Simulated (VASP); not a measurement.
# PbSe (Pm-3m) in VASP: relaxation of cell and atoms with r2SCAN

Aim: the relaxation of cell and atoms of PbSe with r2SCAN.

Program: VASP 6.6.1. These are calculated values, not measurements. Logs are shortened: lines on timing, memory, paths and dates and some standing lists are left out, and cuts for length are marked.

## (1) The cell of the first run

Symmetry: Pm-3m, No. 221, cubic system. The conventional cell has a = 3.763 Å, b = 3.763 Å, c = 3.763 Å, α = 90.00°, β = 90.00°, γ = 90.00°. Within 4.3 Å of Pb (site symmetry m-3m) lie 8 Se at 3.26 Å and 6 Pb at 3.76 Å. Within 4.3 Å of Se (site symmetry m-3m) lie 8 Pb at 3.26 Å and 6 Se at 3.76 Å.

## (2) Relaxation of cell and atoms, r2SCAN

POSCAR

```
PbSe
1.0
    3.7629991503      0.0000000000      0.0000000000
    0.0000000000      3.7629991503      0.0000000000
    0.0000000000      0.0000000000      3.7629991503
Pb Se
1 1
Direct
    0.5000000000      0.5000000000      0.5000000000
    0.0000000000      0.0000000000      0.0000000000
```

INCAR.step1

```
PREC = Accurate
ENCUT = 600
ISMEAR = 0
SIGMA = 0.1
LREAL = F
LASPH = T
NELM = 80
GGA = PE
ALGO = Normal
EDIFF = 1E-4
LWAVE = T
LCHARG = F
```

INCAR.step2

```
PREC = Accurate
ENCUT = 600
EDIFF = 1E-6
ISMEAR = 0
SIGMA = 0.1
LREAL = F
LASPH = T
NELM = 80
ALGO = Normal
ISIF = 3
LWAVE = F
LCHARG = F
METAGGA = R2SCAN
LMIXTAU = T
IBRION = 2
NSW = 100
EDIFFG = -0.01
ISTART = 1
```

KPOINTS

```
Automatic mesh
0
Gamma
  14 14 14
```

Potentials or basis: VASP PAW PBE potentials, release 64 (Pb_d, Se).

Launch:

```
$ cat potpaw_PBE.64/Pb_d/POTCAR potpaw_PBE.64/Se/POTCAR > POTCAR
$ cp INCAR.step1 INCAR
$ mpirun -np 1 vasp_std > vasp.out
$ cp INCAR.step2 INCAR
$ mpirun -np 1 vasp_std > vasp.out
```

OUTCAR:

```text
PREC = Accurate
   ENCUT = 600
   EDIFF = 1E-6
   ISMEAR = 0
   LREAL = F
   LASPH = T
   NELM = 80
   ISIF = 3
   METAGGA = R2SCAN
   IBRION = 2
   NSW = 100
   EDIFFG = -0.01
   ISTART = 1

 ion  position               nearest neighbor table
   1  0.500  0.500  0.500-   2 3.26   2 3.26   2 3.26   2 3.26   2 3.26   2 3.26   2 3.26   2 3.26

   2  0.000  0.000  0.000-   1 3.26   1 3.26   1 3.26   1 3.26   1 3.26   1 3.26   1 3.26   1 3.26

  LATTYP: Found a simple cubic cell.
 ALAT       =     3.7629991503

  Lattice vectors:

 A1 = (   3.7629991503,   0.0000000000,   0.0000000000)
 A2 = (   0.0000000000,   3.7629991503,   0.0000000000)
 A3 = (   0.0000000000,   0.0000000000,   3.7629991503)

Analysis of symmetry for initial positions (statically):
=====================================================================
 Subroutine PRICEL returns:
 Original cell was already a primitive cell.

 Routine SETGRP: Setting up the symmetry group for a
 simple cubic supercell.

 Subroutine GETGRP returns: Found 48 space group operations
 (whereof 48 operations were pure point group operations)
 out of a pool of 48 trial point group operations.

The static configuration has the point symmetry O_h .

Analysis of symmetry for dynamics (positions and initial velocities):
=====================================================================
 Subroutine PRICEL returns:
 Original cell was already a primitive cell.

 Routine SETGRP: Setting up the symmetry group for a
 simple cubic supercell.

 Subroutine GETGRP returns: Found 48 space group operations
 (whereof 48 operations were pure point group operations)
 out of a pool of 48 trial point group operations.

The dynamic configuration has the point symmetry O_h .

 Subroutine INISYM returns: Found 48 space group operations
 (whereof 48 operations are pure point group operations),
 and found     1 'primitive' translations

----------------------------------------------------------------------------------------

                                     Primitive cell

  volume of cell :      53.2847

  direct lattice vectors                    reciprocal lattice vectors
     3.762999150  0.000000000  0.000000000     0.265745476  0.000000000  0.000000000
     0.000000000  3.762999150  0.000000000     0.000000000  0.265745476  0.000000000
     0.000000000  0.000000000  3.762999150     0.000000000  0.000000000  0.265745476

  length of vectors
     3.762999150  3.762999150  3.762999150     0.265745476  0.265745476  0.265745476

  position of ions in fractional coordinates (direct lattice)
     0.500000000  0.500000000  0.500000000
     0.000000000  0.000000000  0.000000000

  ion indices of the primitive-cell ions
   primitive index   ion index
                 1           1
                 2           2

----------------------------------------------------------------------------------------

 KPOINTS: Automatic mesh

Automatic generation of k-mesh.
 Grid dimensions read from file:
 generate k-points for:   14   14   14

 Generating k-lattice:

  Cartesian coordinates                     Fractional coordinates (reciprocal lattice)
     0.018981820  0.000000000  0.000000000     0.071428571  0.000000000  0.000000000
     0.000000000  0.018981820  0.000000000     0.000000000  0.071428571  0.000000000
     0.000000000  0.000000000  0.018981820     0.000000000  0.000000000  0.071428571

  Length of vectors
     0.018981820  0.018981820  0.018981820

  Shift w.r.t. Gamma in fractional coordinates (k-lattice)
     0.000000000  0.000000000  0.000000000

 Subroutine IBZKPT returns following result:
[... 55 lines left out ...]
   ISIF   =      3    stress and relaxation
   ISYM   =      2    0-nonsym 1-usesym 2-fastsym
   POTIM  = 0.5000    time-step for ionic-motion
   TEBEG  =    0.0;   TEEND  =   0.0 temperature during run
   PSTRESS=    0.0 pullay stress
   NELECT =      20.0000    total number of electrons
   NUPDOWN=      -1.0000    fix difference up-down
   EMIN   =  10.00;   EMAX   =-10.00  energy-range for DOS
   EFERMI =   0.00;   METHOD = LEGACY
   ISMEAR =     0;   SIGMA  =   0.10  broadening in eV -4-tet -1-fermi 0-gaus
   EFERMI_NEDOS =   21; number of points for ismear=-14 and -15
   IALGO  =     38    algorithm
   IMIX   =      4    mixing-type and parameters
     AMIX     =   0.40;   BMIX     =  1.00
     AMIX_MAG =   1.60;   BMIX_MAG =  1.00
  volume/ion in A,a.u.               =      26.64       179.79
  Fermi-wavevector in a.u.,A,eV,Ry     =   1.180912  2.231599 18.974034  1.394552
  Thomas-Fermi vector in A             =   2.317195
   LORBIT       =      0    0 simple, 1 ext, 2 COOP (PROOUT), +10 PAW based schemes
   METAGGA = R2SCAN    functional components
   LHFCALC =     F    Hartree Fock is set to
   AEXX    =    0.0000 exact exchange contribution
   IVDW    =     0    specifies the selected vdW correction
   LEPSILON=     F    determine dielectric tensor
   LRPA    =     F    only Hartree local field effects (RPA)
 conjugate gradient relaxation of ions
 non-spin polarized calculation
 Gauss-broadening in eV      SIGMA  =   0.10
  energy-cutoff  :      600.00
  volume of cell :       53.28
 maximum number of plane-waves:      1800
   NGX = 15   NGY = 15   NGZ = 15

--------------------------------------- Ionic step        1  -------------------------------------------

 number of electron      20.0000002 magnetization

 Free energy of the ion-electron system (eV)
  ---------------------------------------------------
  ext. energy  EPLUGINS =         0.00000000
  ---------------------------------------------------
  free energy    TOTEN  =       -71.41569764 eV

  energy without entropy =      -71.41231644  energy(sigma->0) =      -71.41400704

------------------------ aborting loop because EDIFF is reached ----------------------------------------

  FORCE on cell =-STRESS in cart. coord.  units (eV):
  Direction    XX          YY          ZZ          XY          YZ          ZX
  --------------------------------------------------------------------------------------
  -------------------------------------------------------------------------------------
  Total        0.0579939      0.0579939      0.0579939      0.0000000     -0.0000000     -0.0000000
  in kB        1.7437757      1.7437757      1.7437757      0.0000000     -0.0000000     -0.0000000
  external PRESSURE =       1.7437757 kB  Pullay stress =       0.0000000 kB

 VOLUME and BASIS-vectors are now :
 -----------------------------------------------------------------------------
  energy-cutoff  :      600.00
  volume of cell :       53.28
      direct lattice vectors                 reciprocal lattice vectors
     3.762999150  0.000000000  0.000000000     0.265745476  0.000000000  0.000000000
     0.000000000  3.762999150  0.000000000     0.000000000  0.265745476  0.000000000
     0.000000000  0.000000000  3.762999150     0.000000000  0.000000000  0.265745476

 POSITION                                       TOTAL-FORCE (eV/Angst)
 -----------------------------------------------------------------------------------
      1.88150      1.88150      1.88150         0.000000      0.000000      0.000000
      0.00000      0.00000      0.00000         0.000000      0.000000      0.000000
 -----------------------------------------------------------------------------------
    total drift:                                0.000000      0.000000      0.000000

  FREE ENERGIE OF THE ION-ELECTRON SYSTEM (eV)
  ---------------------------------------------------
  free  energy   TOTEN  =       -71.4156976424 eV

  energy  without entropy=      -71.4123164421  energy(sigma->0) =      -71.41400704

--------------------------------------- Ionic step        2  -------------------------------------------

 number of electron      20.0000002 magnetization

 Free energy of the ion-electron system (eV)
  ---------------------------------------------------
  ext. energy  EPLUGINS =         0.00000000
  ---------------------------------------------------
  free energy    TOTEN  =       -71.41579567 eV

  energy without entropy =      -71.41252241  energy(sigma->0) =      -71.41415904

 E-fermi :   5.3225     XC(G=0): -10.5187

 val. band max:        5.2795835366   @ k =   0.1429   0.1429   0.1429
 cond. band min:       5.3274361162   @ k =   0.4286   0.4286   0.4286
 fundamental gap:      0.0478525796
 Fermi energy:         5.3224977472

 k-point     1 :       0.0000    0.0000    0.0000
  band No.  band energies     occupation
      1     -12.3246      2.00000
      2     -12.3246      2.00000
      3     -12.1664      2.00000
      4     -12.1664      2.00000
      5     -12.1664      2.00000
      6      -8.4407      2.00000
      7      -1.8343      2.00000
      8       3.7268      2.00000
      9       3.7268      2.00000
     10       3.7268      2.00000
     11      10.9749      0.00000
     12      10.9749      0.00000
     13      11.8178      0.00000
     14      11.8178      0.00000
[... 377 lines left out ...]
      1     -12.2897      2.00000
      2     -12.2373      2.00000
      3     -12.2060      2.00000
      4     -12.1995      2.00000
      5     -12.1787      2.00000
      6      -7.3217      2.00000
      7      -3.2130      2.00000
      8       2.1542      2.00000
      9       4.3418      2.00000
     10       4.8683      2.00000
     11       7.4241      0.00000
     12       9.8061      0.00000
     13       9.9480      0.00000
     14      13.4048      0.00000

 [... further k-points ...]
[... 5 lines left out ...]
  --------------------------------------------------------------------------------------
  -------------------------------------------------------------------------------------
  Total       -0.0155160     -0.0155160     -0.0155160      0.0000000     -0.0000000      0.0000000
  in kB       -0.4645881     -0.4645881     -0.4645881      0.0000000     -0.0000000      0.0000000
  external PRESSURE =      -0.4645881 kB  Pullay stress =       0.0000000 kB

 VOLUME and BASIS-vectors are now :
 -----------------------------------------------------------------------------
  energy-cutoff  :      600.00
  volume of cell :       53.51
      direct lattice vectors                 reciprocal lattice vectors
     3.768263173  0.000000000 -0.000000000     0.265374246 -0.000000000  0.000000000
     0.000000000  3.768263173  0.000000000    -0.000000000  0.265374246  0.000000000
    -0.000000000 -0.000000000  3.768263173     0.000000000 -0.000000000  0.265374246

 POSITION                                       TOTAL-FORCE (eV/Angst)
 -----------------------------------------------------------------------------------
      1.88413      1.88413      1.88413         0.000000     -0.000000      0.000000
      0.00000      0.00000      0.00000        -0.000000      0.000000      0.000000
 -----------------------------------------------------------------------------------
    total drift:                                0.000000      0.000000      0.000000

  FREE ENERGIE OF THE ION-ELECTRON SYSTEM (eV)
  ---------------------------------------------------
  free  energy   TOTEN  =       -71.4157956676 eV

  energy  without entropy=      -71.4125224065  energy(sigma->0) =      -71.41415904

 reached required accuracy - stopping structural energy minimisation
```

Wall time 4.1 min (1 thread of AMD EPYC 9R45 (Zen 5), shared host); peak memory 0.24 GiB.

What came out:

```yaml
Free_energy: -71.4158 eV
Relaxed_volume: 26.75 Å³/atom
Relaxed_cell: a = 3.768 Å, b = 3.768 Å, c = 3.768 Å, α = 90.00°, β = 90.00°, γ = 90.00°
Space_group_after_relaxing_to_0.1_Å: Pm-3m (No. 221)
Energy_gained_by_relaxing: 0.0 meV/atom
Ionic_steps: 2
Pressure_after_relaxing: 0.0 GPa
Band_gap_on_the_k_mesh: zero (bands 10 and 11 overlap by 0.51 eV)
```

Final structure:
```xyz
2
Lattice="3.7683 0.0000 0.0000 0.0000 3.7683 0.0000 0.0000 0.0000 3.7683" Properties=species:S:1:pos:R:3 pbc="T T T"
Pb    1.8841    1.8841    1.8841
Se    0.0000    0.0000    0.0000
```

Levels at points of the mesh, in eV from the Fermi level:
| k point | band 6 | band 7 | band 8 | band 9 | band 10 | band 11 | band 12 | band 13 | band 14 |
| --- | --- | --- | --- | --- | --- | --- | --- | --- | --- |
| (0.00, 0.00, 0.00) | -13.76 | -7.16 | -1.60 | -1.60 | -1.60 | 5.65 | 5.65 | 6.50 | 6.50 |
| (0.50, 0.00, 0.00) | -12.64 | -9.27 | -0.32 | -0.32 | -0.25 | 0.45 | 3.66 | 3.66 | 7.07 |
| (0.50, 0.50, 0.00) | -11.94 | -7.70 | -4.50 | -4.50 | -0.06 | 4.49 | 4.49 | 5.31 | 7.48 |
| (0.50, 0.50, 0.50) | -11.69 | -6.62 | -2.46 | -2.46 | -2.46 | -0.44 | -0.44 | -0.44 | 14.98 |

Caveat: semilocal functionals underestimate gaps, and a narrow one can read as zero; the PAW data sets were made with another functional, which shifts forces and pressure a little; spin-orbit coupling is left out, which moves the levels of the heavy elements.

The gap in the log of VASP goes by the Fermi energy; the results here count the filled bands.